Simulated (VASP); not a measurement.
Ge2TeO4:

```xyz
7
Lattice="3.5927 0.0000 0.0000 0.0000 3.5927 0.0000 0.0000 0.0000 8.0078" Properties=species:S:1:pos:R:3 pbc="T T T"
Ge    0.0000    1.7963    2.0918
Ge    1.7963    0.0000    5.9160
Te    1.7963    1.7963    4.0039
O     1.7963    0.0000    2.8907
O     0.0000    1.7963    5.1171
O     1.7963    1.7963    0.0000
O     0.0000    0.0000    0.0000
```

The cell was generated, and may not be a known phase.

| Property | Result |
| --- | --- |
| Program | VASP 6.6.1 |
| Task | relaxation of cell and atoms |
| Functional | PBE |
| Potentials or basis | VASP PAW PBE potentials, release 64 (Ge_d, Te, O) |
| Cutoff | 600 eV |
| k mesh | 3 × 3 × 2 |
| Occupations | gaussian, width 0.15 eV |
| Spin | no spin polarisation |

At the start: pressure 6.7 GPa; volume 14.77 Å³/atom.

Problem. How do energy, volume and symmetry change on relaxing?

Solution. Over 18 steps the energy falls by 1455.5 meV/atom and the volume is 15.15 Å³/atom (+2.6 %); space group P-4m2 (No. 115, to 0.1 Å) before and after.

Step by step:
```tsv
step	energy change (eV)	largest force (eV/Å)	pressure (GPa)	volume (Å³)
1	0.0000	6.5318	6.66	103.36
2	-3.9761	5.2723	-9.86	112.62
3	-7.0504	3.1400	-18.62	128.35
4	-9.0996	0.8018	-11.40	116.05
5	-9.2420	0.9641	-7.55	112.41
6	-9.7302	0.9231	-4.36	107.49
7	-10.0838	0.6009	1.92	100.78
8	-10.0914	0.4531	3.78	99.23
9	-10.0927	0.4891	3.35	99.58
10	-10.1416	0.3098	0.93	101.16
11	-10.1417	0.3481	0.81	101.24
12	-10.1556	0.2552	0.37	102.06
13	-10.1695	0.2693	-0.76	104.45
14	-10.1769	0.1893	0.46	104.31
15	-10.1770	0.2009	0.55	104.31
16	-10.1843	0.1244	0.31	105.01
17	-10.1866	0.1138	0.10	105.65
18	-10.1886	0.0632	0.08	106.06
```

Final structure:
```
Ge Te O
1.0
     3.66776    0.00000    0.00000
     0.00000    3.66776    0.00000
     0.00000    0.00000    7.88434
Ge Te O
2 1 4
Direct
  0.00000 0.50000 0.12943
  0.50000 0.00000 0.87057
  0.50000 0.50000 0.50000
  0.50000 0.00000 0.37595
  0.00000 0.50000 0.62405
  0.50000 0.50000 0.00000
  0.00000 0.00000 0.00000
```

Caveat: the k points lie up to 0.57 Å⁻¹ apart in the final cell; the relaxation stopped at a loose force limit of 0.08 eV/Å, so its end isn't a converged minimum.

Cost: the PBE cell relaxation behind this (7 atoms in its input) took 12 min of wall time on one MPI rank of Intel Xeon 8481C. Launch command: `mpirun -np 1 vasp_std > vasp.out`. The host was shared with other jobs, which can slow a run.
